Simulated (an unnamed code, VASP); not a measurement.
## One calculation of MgS, two programs

```xyz
2
Lattice="0.0000 2.8257 2.8257 2.8257 0.0000 2.8257 2.8257 2.8257 0.0000" Properties=species:S:1:pos:R:3 pbc="T T T"
Mg    0.0000    0.0000    0.0000
S     1.4129    1.4129    1.4129
```

Alike in both runs: functional PBEsol; k mesh 6 × 6 × 6; occupations gaussian, width 0.02 eV; no spin polarisation.

The unnamed code relaxed the structure, and its values are those at the end. VASP's run is a single point on that final structure, the one shown.

```csv
,VASP,unnamed code
version,VASP 6.6.1,unnamed code
potentials or method,"VASP PAW PBE potentials, release 64 (Mg, S)","scalar-relativistic, plane waves, PAW"
plane-wave cutoff (eV),600,600
valence electrons in the cell,8,16
```

|  | VASP | unnamed code | unnamed code less VASP |
| --- | --- | --- | --- |
| gap on the k mesh at the Fermi level (eV) | 3.32 | 3.32 | -0.002 |
| least direct gap on the mesh (eV) | 3.32 | 3.32 | -0.002 |
| pressure (GPa) | -0.1 | 0.0 | +0.07 |

VASP's potentials were made for PBE, not for PBEsol, and the unnamed code warns of the same on its side. The functional is the same, so the differences come from potentials, cutoffs and numerics. VASP's potentials hold 8 valence electrons a cell and the unnamed code's 16, so a difference there can come from the potentials and not from the codes.

Time and hardware:

|  | unnamed code | VASP |
| --- | --- | --- |
| wall time | 2.1 s | not given |
| run on | 4 threads | 1 core |
| processor | AMD EPYC 7R43 (Zen 3) | Intel Xeon 8259CL |
| launch command | `dft run input.yaml --threads 4 --pin off --max-ram 10240MiB --backend cpu --events-out ev --progress --plain --runs-dir out` | `mpirun -np 1 vasp_std > vasp.out` |

Each time is that of a single run on a host shared with other jobs, which can slow it. The unnamed code's time covers its whole relaxation, of 4 steps. The unnamed code was a development build.
